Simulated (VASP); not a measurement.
Input of a VASP 6.6.1 run:

The input INCAR:

```
ALGO = Normal
EDIFF = 1E-7
ENCUT = 520
GGA = PE
ISIF = 2
ISMEAR = 0
LASPH = True
LCHARG = True
LELF = True
LREAL = False
LVHAR = True
LWAVE = False
NBANDS = 46
NELM = 100
PREC = Accurate
SIGMA = 0.1
```

The input KPOINTS:

```
k-points
0
Gamma
  8 8 8
```

The input POSCAR:

```
InGa3N4
1.0
    4.4094640794      0.0000000000      0.0000000000
    0.0000000000      4.4094640794      0.0000000000
    0.0000000000      0.0000000000      4.4094640794
In Ga N
1 3 4
Direct
    0.5000000000      0.5000000000      0.5000000000
    0.0000000000      0.5000000000      0.0000000000
    0.0000000000      0.0000000000      0.5000000000
    0.5000000000      0.0000000000      0.0000000000
    0.5000000000      0.0000000000      0.5000000000
    0.0000000000      0.0000000000      0.0000000000
    0.5000000000      0.5000000000      0.0000000000
    0.0000000000      0.5000000000      0.5000000000
```

Potentials or basis: VASP PAW PBE potentials, release 64 (In_d, Ga_d, N).

Command:

```bash
$ cat potpaw_PBE.64/In_d/POTCAR potpaw_PBE.64/Ga_d/POTCAR potpaw_PBE.64/N/POTCAR > POTCAR
$ mpirun -np 1 vasp_std > vasp.out
```

**Question.** Predict the pressure.

**Answer.** 0.5 GPa.

**Question.** What does it give for the band gap on the k mesh?

**Answer.** Zero (band 36 reaches 8.21 eV, above the bottom of band 37 at 7.39 eV).

Caveat: spin-orbit coupling is left out, which moves the levels of the heavy elements.

Timing: the PBE single point behind this (8 atoms in its input) took 80 s of wall time on one MPI rank of AMD EPYC 9R45 (Zen 5). The host was shared with other jobs.
